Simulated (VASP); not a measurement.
# Ge4BC3 (P-43m) in VASP: further runs, part 2 of 2

VASP 6.6.1. The steps go on from the part before.

## 3. Single point, PBE

This run uses another cell than the first one, of 12.70 Å³/atom.

INCAR reads:

```
SYSTEM = Ge4BC3
ALGO = Normal
EDIFF = 1E-6
ENCUT = 600
GGA = PE
GGA_COMPAT = .FALSE.
ISIF = 2
ISMEAR = 0
LASPH = .TRUE.
LCHARG = .TRUE.
LELF = .TRUE.
LREAL = .FALSE.
LVHAR = .TRUE.
LWAVE = .FALSE.
NBANDS = 46
NELM = 120
PREC = Accurate
SIGMA = 0.2
```

KPOINTS reads:

```
k-points
0
G
  3 3 3
  0 0 0
```

POSCAR reads:

```
Ge4BC3
1.0
    4.6664921794      0.0000000000      0.0000000000
    0.0000000000      4.6664921794      0.0000000000
    0.0000000000      0.0000000000      4.6664921794
Ge B C
4 1 3
Direct
    0.2798959011      0.2798959011      0.2798959011
    0.2798959011      0.7201040989      0.7201040989
    0.7201040989      0.7201040989      0.2798959011
    0.7201040989      0.2798959011      0.7201040989
    0.0000000000      0.0000000000      0.0000000000
    0.5000000000      0.0000000000      0.0000000000
    0.0000000000      0.5000000000      0.0000000000
    0.0000000000      0.0000000000      0.5000000000
```

Potentials or basis: VASP PAW PBE potentials, release 64 (Ge_d, B, C).

Command:

```console
> cat potpaw_PBE.64/Ge_d/POTCAR potpaw_PBE.64/B/POTCAR potpaw_PBE.64/C/POTCAR > POTCAR
> mpirun -np 1 vasp_std > vasp.out
```

OUTCAR:

```text
SYSTEM = Ge4BC3
   EDIFF = 1E-6
   ENCUT = 600
   GGA = PE
   ISIF = 2
   ISMEAR = 0
   LASPH = .TRUE.
   LREAL = .FALSE.
   NELM = 120
   PREC = Accurate

 ion  position               nearest neighbor table
   1  0.280  0.280  0.280-   6 2.11   7 2.11   8 2.11   5 2.26   3 2.91   4 2.91   2 2.91
   2  0.280  0.720  0.720-   6 2.11   7 2.11   8 2.11   5 2.26   3 2.91   4 2.91   1 2.91
   3  0.720  0.720  0.280-   6 2.11   7 2.11   8 2.11   5 2.26   2 2.91   4 2.91   1 2.91
   4  0.720  0.280  0.720-   6 2.11   7 2.11   8 2.11   5 2.26   2 2.91   3 2.91   1 2.91
   5  0.000  0.000  0.000-   1 2.26   2 2.26   3 2.26   4 2.26
   6  0.500  0.000  0.000-   1 2.11   2 2.11   3 2.11   4 2.11
[... 388 lines left out ...]
  in kB       -1.0782063     -1.0782063     -1.0782063     -0.0000000     -0.0000000     -0.0000000
  external PRESSURE =      -1.0782063 kB  Pullay stress =       0.0000000 kB

 VOLUME and BASIS-vectors are now :
 -----------------------------------------------------------------------------
  energy-cutoff  :      600.00
  volume of cell :      101.62
      direct lattice vectors                 reciprocal lattice vectors
     4.666492179  0.000000000  0.000000000     0.214293727  0.000000000  0.000000000
     0.000000000  4.666492179  0.000000000     0.000000000  0.214293727  0.000000000
     0.000000000  0.000000000  4.666492179     0.000000000  0.000000000  0.214293727

 POSITION                                       TOTAL-FORCE (eV/Angst)
 -----------------------------------------------------------------------------------
      1.30613      1.30613      1.30613        -0.004852     -0.004852     -0.004852
      1.30613      3.36036      3.36036        -0.004852      0.004852      0.004852
      3.36036      3.36036      1.30613         0.004852      0.004852     -0.004852
      3.36036      1.30613      3.36036         0.004852     -0.004852      0.004852
      0.00000      0.00000      0.00000         0.000000      0.000000      0.000000
      2.33325      0.00000      0.00000         0.000000      0.000000      0.000000
      0.00000      2.33325      0.00000         0.000000      0.000000     -0.000000
      0.00000      0.00000      2.33325         0.000000      0.000000      0.000000
 -----------------------------------------------------------------------------------
    total drift:                                0.000000      0.000000     -0.000000

  FREE ENERGIE OF THE ION-ELECTRON SYSTEM (eV)
  ---------------------------------------------------
  free  energy   TOTEN  =       -42.1645284992 eV

  energy  without entropy=      -42.0744958411  energy(sigma->0) =      -42.11951217
```

OSZICAR:

```text
N       E                     dE             d eps       ncg     rms          rms(c)
DAV:   1     0.823704076035E+03    0.82370E+03   -0.34667E+04   464   0.439E+03
DAV:   2     0.118277211959E+03   -0.70543E+03   -0.67475E+03   368   0.104E+03
DAV:   3    -0.314639192908E+02   -0.14974E+03   -0.14542E+03   394   0.244E+02
DAV:   4    -0.442622737253E+02   -0.12798E+02   -0.12518E+02   448   0.734E+01
DAV:   5    -0.446705975073E+02   -0.40832E+00   -0.40521E+00   424   0.141E+01    0.907E+00
DAV:   6    -0.421307414993E+02    0.25399E+01   -0.93870E+00   506   0.170E+01    0.368E+00
DAV:   7    -0.421835727425E+02   -0.52831E-01   -0.15953E+00   404   0.543E+00    0.237E+00
DAV:   8    -0.421691529472E+02    0.14420E-01   -0.17821E-01   484   0.281E+00    0.799E-01
DAV:   9    -0.421641837684E+02    0.49692E-02   -0.33237E-02   474   0.116E+00    0.145E-01
DAV:  10    -0.421644193243E+02   -0.23556E-03   -0.45553E-03   456   0.403E-01    0.108E-01
DAV:  11    -0.421645553132E+02   -0.13599E-03   -0.92476E-04   520   0.183E-01    0.337E-02
DAV:  12    -0.421645242661E+02    0.31047E-04   -0.13911E-04   466   0.870E-02    0.207E-02
DAV:  13    -0.421645290472E+02   -0.47811E-05   -0.17087E-05   396   0.271E-02    0.471E-03
DAV:  14    -0.421645284992E+02    0.54799E-06   -0.19474E-06   330   0.986E-03
   1 F= -.42164528E+02 E0= -.42119512E+02  d E =-.900327E-01
```

stdout:

```text
POSCAR found type information on POSCAR GeB C
 POSCAR found :  3 types and       8 ions
 scaLAPACK will be used
 LDA part: xc-table for (Slater+PW92), standard interpolation
 POSCAR, INCAR and KPOINTS ok, starting setup
 FFT: planning ... GRIDC
 FFT: planning ... GRID_SOFT
 FFT: planning ... GRID
 WAVECAR not read
 entering main loop
```

It took 55 s on 1 thread of Intel Xeon 8481C, shared host; peak memory 0.24 GiB.

What came out:

| Item | Value |
| --- | --- |
| Free energy | -42.1645 eV |
| Pressure | -0.1 GPa |
| Largest force | 0.008 eV/Å |
| Band gap on the k mesh | zero (an odd number of electrons rules out a gap without spin polarisation) |

Forces on the atoms (eV/Å):
```
Ge  -0.005 -0.005 -0.005
Ge  -0.005  0.005  0.005
Ge   0.005  0.005 -0.005
Ge   0.005 -0.005  0.005
B    0.000  0.000  0.000
C    0.000  0.000  0.000
C    0.000  0.000  0.000
C    0.000  0.000  0.000
```

Caveat: the k points lie up to 0.45 Å⁻¹ apart, too coarse for converged energies and pressures of a metal; an odd number of electrons without spin polarisation forces a metal; a magnetic or distorted state may lie lower.

## 4. Single point, PBE

This run uses another cell than the first one, of 12.77 Å³/atom.

INCAR reads:

```
PREC = Accurate
ENCUT = 600
EDIFF = 1E-6
ISMEAR = 0
SIGMA = 0.2
LREAL = F
LASPH = T
NELM = 120
ALGO = Normal
ISIF = 2
LWAVE = F
LCHARG = F
GGA = PE
NBANDS = 46
GGA_COMPAT = F
```

KPOINTS reads:

```
Automatic mesh
0
Gamma
  3 3 3
```

POSCAR reads:

```
Ge4BC3
1.0
    4.6752151076      0.0000000000      0.0000000000
    0.0000000000      4.6752151076      0.0000000000
    0.0000000000      0.0000000000      4.6752151076
Ge B C
4 1 3
Direct
    0.7484243166      0.2515756834      0.7484243166
    0.2515756834      0.7484243166      0.7484243166
    0.7484243166      0.7484243166      0.2515756834
    0.2515756834      0.2515756834      0.2515756834
    0.0000000000      0.0000000000      0.0000000000
    0.5000000000      0.5000000000      0.0000000000
    0.5000000000      0.0000000000      0.5000000000
    0.0000000000      0.5000000000      0.5000000000
```

Command:

```console
> cat potpaw_PBE.64/Ge_d/POTCAR potpaw_PBE.64/B/POTCAR potpaw_PBE.64/C/POTCAR > POTCAR
> mpirun -np 1 vasp_std > vasp.out
```

Run time: 39 s. Hardware: 1 thread of Intel Xeon (Emerald Rapids), shared host; peak memory 0.24 GiB.

It converged, with:

```
Free energy            : -48.3758 eV
Pressure               : -0.4 GPa
Largest force          : 0.020 eV/Å
Band gap on the k mesh : zero (an odd number of electrons rules out a gap without spin polarisation)
```

Forces in eV/Å, atoms in the order of the input:
```
Ge   0.012 -0.012  0.012
Ge  -0.012  0.012  0.012
Ge   0.012  0.012 -0.012
Ge  -0.012 -0.012 -0.012
B    0.000  0.000  0.000
C    0.000  0.000  0.000
C    0.000  0.000  0.000
C    0.000  0.000  0.000
```

Levels at points of the mesh, in eV from the Fermi level:
| k point | band 33 | band 34 | band 35 | band 36 | band 37 | band 38 |
| --- | --- | --- | --- | --- | --- | --- |
| (0.00, 0.00, 0.00) | -2.73 | 0.71 | 0.71 | 0.71 | 1.93 | 1.93 |

Caveat: the k points lie up to 0.45 Å⁻¹ apart, too coarse for converged energies and pressures of a metal; an odd number of electrons without spin polarisation forces a metal; a magnetic or distorted state may lie lower.

## 5. Overview

| cell | k mesh | smearing | gap on the mesh (eV) | pressure (GPa) | largest force (eV/Å) |
| --- | --- | --- | --- | --- | --- |
| a = 4.671 Å, 8 atoms, atomic positions A | 4 × 4 × 4 | gaussian 0.1 eV | none | 0.1 | 0.01 |
| a = 4.666 Å, 8 atoms, atomic positions B | 3 × 3 × 3 | gaussian 0.2 eV | none | -0.1 | 0.01 |
| a = 4.675 Å, 8 atoms, atomic positions C | 3 × 3 × 3 | gaussian 0.2 eV | none | -0.4 | 0.02 |

Alike in all rows: task single point; level PBE; potentials or basis VASP PAW PBE potentials, release 64 (Ge_d, B, C); no spin polarisation; cutoff (eV) 600.

Caveats: some runs use coarse meshes; an odd number of electrons without spin polarisation forces a metal; a magnetic or distorted state may lie lower.

Total energies depend on the potentials used, so only differences within one code and one set of settings carry meaning.
